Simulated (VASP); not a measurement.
# SrO (Fm-3m) in VASP: further runs

Aim: see how the results for SrO move with the level of theory and the settings. Levels: PBEsol, LDA, PBE. Tasks: vibrations by perturbation theory, elastic constants.

Everything below comes from runs of VASP 6.6.1. Logs are shortened: lines on timing, memory, paths and dates and some standing lists are left out, and cuts for length are marked.

## Step 1: The cell of the first run

The structure is cubic, space group Fm-3m (No. 225). The conventional cell has a = 5.133 Å, b = 5.133 Å, c = 5.133 Å, α = 90.00°, β = 90.00°, γ = 90.00°. Within 3.4 Å of Sr (site symmetry m-3m) lie 6 O at 2.57 Å. Within 3.4 Å of O (site symmetry m-3m) lie 6 Sr at 2.57 Å.

## Step 2: Vibrations by perturbation theory, PBEsol

Contents of INCAR:

```
SYSTEM = SrO
PREC     = Accurate       ! precision mode
ENCUT    = 520            ! plane-wave cutoff, eV
EDIFF    = 1E-8           ! SCF threshold, eV
ISMEAR   = -1             ! smearing method
SIGMA    = 0.05           ! smearing width, eV
LREAL    = .False.        ! projectors in reciprocal space
LASPH    = .True.         ! aspherical terms in the spheres
NELM     = 80             ! most SCF steps
ALGO     = Normal         ! electronic algorithm
ISIF     = 2              ! what is computed and relaxed
LWAVE    = .False.        ! write WAVECAR
LCHARG   = .True.         ! write CHGCAR
GGA      = PS             ! functional
NBANDS   = 15             ! bands
IBRION   = 8              ! ionic algorithm
NSW      = 1              ! ionic steps
```

Contents of KPOINTS:

```
regular mesh
0
Gamma
  7 7 7
  0 0 0
```

Contents of POSCAR:

```
SrO
1.0
    0.0000000000      2.5663000000      2.5663000000
    2.5663000000      0.0000000000      2.5663000000
    2.5663000000      2.5663000000      0.0000000000
Sr O
1 1
Direct
    0.5000000000      0.5000000000      0.5000000000
    0.0000000000      0.0000000000      0.0000000000
```

Potentials or basis: VASP PAW PBE potentials, release 64 (Sr_sv, O).

On the command line:

```
cat potpaw_PBE.64/Sr_sv/POTCAR potpaw_PBE.64/O/POTCAR > POTCAR
mpirun -np 1 vasp_std > vasp.out
```

OUTCAR:

```text
SYSTEM = SrO
   PREC = Accurate
   ENCUT = 520
   EDIFF = 1E-8
   ISMEAR = -1
   LREAL = .False.
   LASPH = .True.
   NELM = 80
   ISIF = 2
   GGA = PS
   IBRION = 8
   NSW = 1

 ion  position               nearest neighbor table
   1  0.500  0.500  0.500-   2 2.57   2 2.57   2 2.57   2 2.57   2 2.57   2 2.57
   2  0.000  0.000  0.000-   1 2.57   1 2.57   1 2.57   1 2.57   1 2.57   1 2.57

  LATTYP: Found a face centered cubic cell.
 ALAT       =     5.1326000000

  Lattice vectors:

 A1 = (   0.0000000000,   2.5663000000,   2.5663000000)
 A2 = (   2.5663000000,   0.0000000000,   2.5663000000)
 A3 = (   2.5663000000,   2.5663000000,   0.0000000000)

Analysis of symmetry for initial positions (statically):
=====================================================================
 Subroutine PRICEL returns:
 Original cell was already a primitive cell.

 Routine SETGRP: Setting up the symmetry group for a
 face centered cubic supercell.

 Subroutine GETGRP returns: Found 48 space group operations
 (whereof 48 operations were pure point group operations)
 out of a pool of 48 trial point group operations.

The static configuration has the point symmetry O_h .

Analysis of symmetry for dynamics (positions and initial velocities):
=====================================================================
 Subroutine PRICEL returns:
 Original cell was already a primitive cell.

 Routine SETGRP: Setting up the symmetry group for a
 face centered cubic supercell.

 Subroutine GETGRP returns: Found 48 space group operations
 (whereof 48 operations were pure point group operations)
 out of a pool of 48 trial point group operations.

The dynamic configuration has the point symmetry O_h .

 Subroutine INISYM returns: Found 48 space group operations
 (whereof 48 operations are pure point group operations),
 and found     1 'primitive' translations

----------------------------------------------------------------------------------------

                                     Primitive cell

  volume of cell :      33.8028

  direct lattice vectors                    reciprocal lattice vectors
     0.000000000  2.566300000  2.566300000    -0.194833028  0.194833028  0.194833028
[... 511 lines left out ...]
      direct lattice vectors                 reciprocal lattice vectors
     0.000000000  2.566300000  2.566300000    -0.194833028  0.194833028  0.194833028
     2.566300000  0.000000000  2.566300000     0.194833028 -0.194833028  0.194833028
     2.566300000  2.566300000  0.000000000     0.194833028  0.194833028 -0.194833028

 POSITION                                       TOTAL-FORCE (eV/Angst)
 -----------------------------------------------------------------------------------
      2.56630      2.56630      2.56630         0.000000     -0.000000      0.000000
      0.00000      0.00000      0.00000        -0.000000      0.000000     -0.000000
 -----------------------------------------------------------------------------------
    total drift:                                0.000000      0.000000      0.000000

  FREE ENERGIE OF THE ION-ELECTRON SYSTEM (eV)
  ---------------------------------------------------
  free  energy   TOTEN  =       -12.6397193640 eV

  energy  without entropy=      -12.6397193639  energy(sigma->0) =      -12.63971936

[... ionic steps 2 to 3 ...]

--------------------------------------- Ionic step        4  -------------------------------------------

------------------------ aborting loop because EDIFF is reached ----------------------------------------

[... ionic steps 5 to 6 ...]

--------------------------------------- Ionic step        7  -------------------------------------------

 Free energy of the ion-electron system (eV)
  ---------------------------------------------------
  ---------------------------------------------------
  free energy    TOTEN  =        -0.36354434 eV

  energy without entropy =       -0.36354434

------------------------ aborting loop because EDIFF is reached ----------------------------------------

 INTERNAL STRAIN TENSOR  FOR ION    2  DIRECTION 1   (eV/Angst):
 -----------------------------------------------------------------------------
    -0.00076 -0.00000  0.00000
     0.00000 -0.00300 -0.00000
    -0.00000 -0.00000 -0.00300

 INTERNAL STRAIN TENSOR FOR ION    2 for displacements in x,y,z  (eV/Angst):
          X           Y           Z          XY          YZ          ZX
  --------------------------------------------------------------------------------
  x     0.00000     0.00000     0.00000     0.00000     0.00000     0.00000
  y     0.00000     0.00000     0.00000     0.00000     0.00000     0.00000
  z     0.00000     0.00000     0.00000     0.00000     0.00000     0.00000

 SECOND DERIVATIVES (NOT SYMMETRIZED)
 ------------------------------------
               1X          1Y          1Z          2X          2Y          2Z
  1X    -2.128148    0.000000    0.000000    2.128148    0.000000    0.000000
  1Y     0.000000   -2.128148    0.000000    0.000000    2.128148    0.000000
  1Z     0.000000    0.000000   -2.128148    0.000000    0.000000    2.128148
  2X     2.124466    0.000000    0.000000   -2.124466    0.000000    0.000000
  2Y     0.000000    2.124466    0.000000    0.000000   -2.124466    0.000000
  2Z     0.000000    0.000000    2.124466    0.000000    0.000000   -2.124466

 Eigenvectors and eigenvalues of the dynamical matrix
 ----------------------------------------------------

   1 f  =    6.195751 THz    38.929050 2PiTHz  206.668001 cm-1    25.623555 meV
             X         Y         Z           dx          dy          dz
      2.566300  2.566300  2.566300     0.000000    0.393239    0.000000
      0.000000  0.000000  0.000000     0.000000   -0.919436    0.000000
[... 21 lines left out ...]
   6 f/i=    0.001940 THz     0.012188 2PiTHz    0.064702 cm-1     0.008022 meV
             X         Y         Z           dx          dy          dz
      2.566300  2.566300  2.566300     0.000000    0.000000    0.919436
      0.000000  0.000000  0.000000     0.000000    0.000000    0.393239

--------------------------------------------------------------------------------------------------------

 ELASTIC MODULI CONTR FROM IONIC RELAXATION (kBar)
 Direction    XX          YY          ZZ          XY          YZ          ZX
 --------------------------------------------------------------------------------
 XX           0.0000      0.0000      0.0000      0.0000      0.0000      0.0000
 YY           0.0000      0.0000      0.0000      0.0000      0.0000      0.0000
 ZZ           0.0000      0.0000      0.0000      0.0000      0.0000      0.0000
 XY           0.0000      0.0000      0.0000      0.0000      0.0000      0.0000
 YZ           0.0000      0.0000      0.0000      0.0000      0.0000      0.0000
 ZX           0.0000      0.0000      0.0000      0.0000      0.0000      0.0000
 --------------------------------------------------------------------------------
```

OSZICAR:

```text
N       E                     dE             d eps       ncg     rms          rms(c)
DAV:   1     0.618995955174E+02    0.61900E+02   -0.78577E+03   600   0.101E+03
DAV:   2    -0.112375622765E+02   -0.73137E+02   -0.65788E+02   805   0.216E+02
DAV:   3    -0.145557687903E+02   -0.33182E+01   -0.33027E+01   888   0.399E+01
[... 48 lines left out ...]
RMM:   8    -0.363545795630E+00   -0.41823E-05    0.24966E-06  2470   0.136E-03    0.423E-04
RMM:   9    -0.363544867018E+00    0.92861E-06    0.11956E-06  2556   0.535E-04    0.182E-04
RMM:  10    -0.363544553030E+00    0.31399E-06    0.17524E-07  2630   0.208E-04    0.103E-04
RMM:  11    -0.363544387575E+00    0.16546E-06    0.32838E-07  2500   0.948E-05    0.168E-05
RMM:  12    -0.363544333475E+00    0.54099E-07   -0.46445E-08  2652   0.377E-05    0.470E-06
RMM:  13    -0.363544339553E+00   -0.60780E-08    0.35098E-08  2521   0.149E-05    0.329E-06
 Linear response finished
```

stdout:

```text
POSCAR found type information on POSCAR SrO
 POSCAR found :  2 types and       2 ions
 scaLAPACK will be used
 -----------------------------------------------------------------------------
|                                                                             |
|                                                                             |
|     You enforced a specific xc type in the INCAR file but a different       |
|     I HOPE YOU KNOW WHAT YOU ARE DOING!                                     |
|                                                                             |
 -----------------------------------------------------------------------------

 LDA part: xc-table for (Slater+PW92), standard interpolation
 POSCAR, INCAR and KPOINTS ok, starting setup
 FFT: planning ... GRIDC
 FFT: planning ... GRID_SOFT
 FFT: planning ... GRID
 WAVECAR not read
 entering main loop
 Linear response reoptimize wavefunctions to high precision
 Linear response DOF=           2
 Linear response progress:
 first order change of Fermi-energy   0.17356E-03
 force on displaced ion       1 direction 1 :  -2.128   0.000   0.000
 Linear response progress:
 first order change of Fermi-energy   0.62178E-04
 force on displaced ion       2 direction 1 :  -2.124   0.000   0.000
 Linear response finished
```

Wall time 3.9 min (1 thread of AMD EPYC 7R13, shared host); peak memory 0.18 GiB.

Results:

| Quantity | Value |
| --- | --- |
| Highest phonon frequency at Γ, LO-TO splitting left out | 207 cm⁻¹ |

Phonon frequencies in cm⁻¹ (negative: imaginary):
```csv
q point,frequencies
"(0.000, 0.000, 0.000)",0 0 0 207 207 207
```

Caveat: the PAW data sets were made with another functional, which shifts forces and pressure a little.

## Step 3: Elastic constants, LDA

Contents of INCAR:

```
PREC     = Accurate       # precision mode
ENCUT    = 600            # plane-wave cutoff, eV
EDIFF    = 1E-8           # SCF threshold, eV
ISMEAR   = -1             # smearing method
SIGMA    = 0.05           # smearing width, eV
LREAL    = False          # projectors in reciprocal space
LASPH    = True           # aspherical terms in the spheres
NELM     = 80             # most SCF steps
ALGO     = Normal         # electronic algorithm
ISIF     = 3              # what is computed and relaxed
LWAVE    = False          # write WAVECAR
LCHARG   = False          # write CHGCAR
NBANDS   = 15             # bands
IBRION   = 6              # ionic algorithm
NFREE    = 2            
POTIM    = 0.015          # step
NSW      = 1              # ionic steps
```

Contents of KPOINTS:

```
Automatic mesh
0
Gamma
  7 7 7
```

POSCAR is that of step 2.

Potentials or basis: VASP PAW LDA potentials, release 64 (Sr_sv, O).

On the command line:

```
cat potpaw_LDA.64/Sr_sv/POTCAR potpaw_LDA.64/O/POTCAR > POTCAR
mpirun -np 1 vasp_std > vasp.out
```

OUTCAR:

```text
PREC = Accurate
   ENCUT = 600
   EDIFF = 1E-8
   ISMEAR = -1
   LREAL = False
   LASPH = True
   NELM = 80
   ISIF = 3
   IBRION = 6
   NFREE = 2
   POTIM = 0.015
   NSW = 1

 ion  position               nearest neighbor table
   1  0.500  0.500  0.500-   2 2.57   2 2.57   2 2.57   2 2.57   2 2.57   2 2.57
   2  0.000  0.000  0.000-   1 2.57   1 2.57   1 2.57   1 2.57   1 2.57   1 2.57

  LATTYP: Found a face centered cubic cell.
 ALAT       =     5.1326000000

  Lattice vectors:

 A1 = (   0.0000000000,   2.5663000000,   2.5663000000)
 A2 = (   2.5663000000,   0.0000000000,   2.5663000000)
 A3 = (   2.5663000000,   2.5663000000,   0.0000000000)

Analysis of symmetry for initial positions (statically):
=====================================================================
[... 849 lines left out ...]
  x     0.00000     0.00000     0.00000     0.00000     0.00000     0.00000
  y     0.00000     0.00000     0.00000     0.00000     0.00000     0.00000
  z     0.00000     0.00000     0.00000     0.00000     0.00000     0.00000

 INTERNAL STRAIN TENSOR FOR ION    2 for displacements in x,y,z  (eV/Angst):
          X           Y           Z          XY          YZ          ZX
  --------------------------------------------------------------------------------
  x     0.00000     0.00000     0.00000     0.00000     0.00000     0.00000
  y     0.00000     0.00000     0.00000     0.00000     0.00000     0.00000
  z     0.00000     0.00000     0.00000     0.00000     0.00000     0.00000

 Eigenvectors and eigenvalues of the dynamical matrix
 ----------------------------------------------------

   1 f  =    5.957071 THz    37.429384 2PiTHz  198.706514 cm-1    24.636457 meV
             X         Y         Z           dx          dy          dz
      2.566300  2.566300  2.566300     0.000000    0.000000   -0.393548
      0.000000  0.000000  0.000000     0.000000    0.000000    0.919304
[... 21 lines left out ...]
   6 f/i=    0.003872 THz     0.024330 2PiTHz    0.129166 cm-1     0.016014 meV
             X         Y         Z           dx          dy          dz
      2.566300  2.566300  2.566300     0.228835   -0.862423   -0.221317
      0.000000  0.000000  0.000000     0.097963   -0.369198   -0.094744

--------------------------------------------------------------------------------------------------------

 ELASTIC MODULI CONTR FROM IONIC RELAXATION (kBar)
 Direction    XX          YY          ZZ          XY          YZ          ZX
 --------------------------------------------------------------------------------
 XX           0.0000      0.0000      0.0000      0.0000      0.0000      0.0000
 YY           0.0000      0.0000      0.0000      0.0000      0.0000      0.0000
 ZZ           0.0000      0.0000      0.0000      0.0000      0.0000      0.0000
 XY           0.0000      0.0000      0.0000      0.0000      0.0000      0.0000
 YZ           0.0000      0.0000      0.0000      0.0000      0.0000      0.0000
 ZX           0.0000      0.0000      0.0000      0.0000      0.0000      0.0000
 --------------------------------------------------------------------------------

 TOTAL ELASTIC MODULI (kBar)
 Direction    XX          YY          ZZ          XY          YZ          ZX
 --------------------------------------------------------------------------------
 XX        1805.4832    483.8160    483.8160      0.0000     -0.0000      0.0000
 YY         483.8160   1805.4832    483.8160     -0.0000      0.0000      0.0000
 ZZ         483.8160    483.8160   1805.4832     -0.0000     -0.0000     -0.0000
 XY           0.0000     -0.0000     -0.0000    562.2416     -0.0000     -0.0000
 YZ          -0.0000      0.0000     -0.0000     -0.0000    562.2416     -0.0000
 ZX           0.0000      0.0000     -0.0000     -0.0000     -0.0000    562.2416
 --------------------------------------------------------------------------------
```

OSZICAR:

```text
N       E                     dE             d eps       ncg     rms          rms(c)
DAV:   1     0.654285154693E+02    0.65429E+02   -0.84501E+03   600   0.113E+03
DAV:   2    -0.120579477014E+02   -0.77486E+02   -0.71755E+02   848   0.229E+02
DAV:   3    -0.155137462496E+02   -0.34558E+01   -0.34394E+01   881   0.416E+01
[... 198 lines left out ...]
DAV:   4    -0.133792551016E+02    0.18443E-04   -0.22108E-04  1445   0.116E-01    0.292E-02
DAV:   5    -0.133792524548E+02    0.26468E-05   -0.15586E-05  1319   0.312E-02    0.146E-02
DAV:   6    -0.133792511425E+02    0.13123E-05   -0.28714E-06  1466   0.180E-02    0.475E-03
DAV:   7    -0.133792510937E+02    0.48781E-07   -0.62208E-07  1319   0.639E-03    0.136E-03
DAV:   8    -0.133792510934E+02    0.32355E-09   -0.18069E-08  1327   0.132E-03
  17 F= -.13379251E+02 E0= -.13379251E+02  d E =-.354261E-10
```

stdout:

```text
POSCAR found type information on POSCAR SrO
 POSCAR found :  2 types and       2 ions
 scaLAPACK will be used
 LDA part: xc-table for (Slater(with rela. corr.)+CA(PZ))
 , standard interpolation
 POSCAR, INCAR and KPOINTS ok, starting setup
 FFT: planning ... GRIDC
 FFT: planning ... GRID_SOFT
 FFT: planning ... GRID
 WAVECAR not read
 entering main loop
 Found     2 degrees of freedom:
 Adding 6 more for cell shape distortion
 Finite differences POTIM= 0.01500 DOF=   8
 bond charge predicted
 Finite differences progress:
 bond charge predicted
 Finite differences progress:
 bond charge predicted
 Finite differences progress:
 bond charge predicted
 Finite differences progress:
 bond charge predicted
 Finite differences progress:
 bond charge predicted
 Finite differences progress:
 bond charge predicted
 Finite differences progress:
 bond charge predicted
 Finite differences progress:
 bond charge predicted
 Finite differences progress:
 bond charge predicted
 Finite differences progress:
 bond charge predicted
 Finite differences progress:
 bond charge predicted
 Finite differences progress:
 bond charge predicted
 Finite differences progress:
 bond charge predicted
 Finite differences progress:
 bond charge predicted
 Finite differences progress:
 bond charge predicted
 Finite differences progress:
```

Run time: 7.8 min. Hardware: 1 thread of Intel Xeon 6975P-C, shared host; peak memory 0.24 GiB.

What came out:

| Item | Value |
| --- | --- |
| Elastic constants C11, C12, C44 | 177, 45, 56 GPa |
| Voigt bulk modulus | 89 GPa |
| Highest phonon frequency at Γ, LO-TO splitting left out | 199 cm⁻¹ |

Phonon frequencies in cm⁻¹ (negative: imaginary):
| q point | frequencies |
| --- | --- |
| (0.000, 0.000, 0.000) | 0 0 0 199 199 199 |

Elastic tensor in Voigt notation (GPa, in the Cartesian axes of the cell as first typed):
```
177  45  45   0   0   0
 45 177  45   0   0   0
 45  45 177   0   0   0
  0   0   0  56   0   0
  0   0   0   0  56   0
  0   0   0   0   0  56
```

Clamped-ion elastic tensor (GPa):
```
177  45  45   0   0   0
 45 177  45   0   0   0
 45  45 177   0   0   0
  0   0   0  56   0   0
  0   0   0   0  56   0
  0   0   0   0   0  56
```

Note on the elastic constants: the cell is under a tension of 3.2 GPa (a pressure of −3.2 GPa), the mean of the first three numbers on OUTCAR's first "in kB" line. By convention, VASP's IBRION = 6 tables give the curvature of the energy in logarithmic strain, while the moduli and stability follow from the slopes of stress against strain. In a stressed cell the two differ by the pressure in the nine constants of the upper-left block (C11, C12, …, C33). So 3.2 GPa was taken from those nine, and the others, such as C44, are unchanged. That makes C11 177 GPa in place of 181, and the Voigt bulk modulus 89 GPa in place of 92. The table in the OUTCAR excerpt is as VASP printed it.

Caveat: the cell is under stress, which shifts elastic constants.

[end of part 1 of 2]
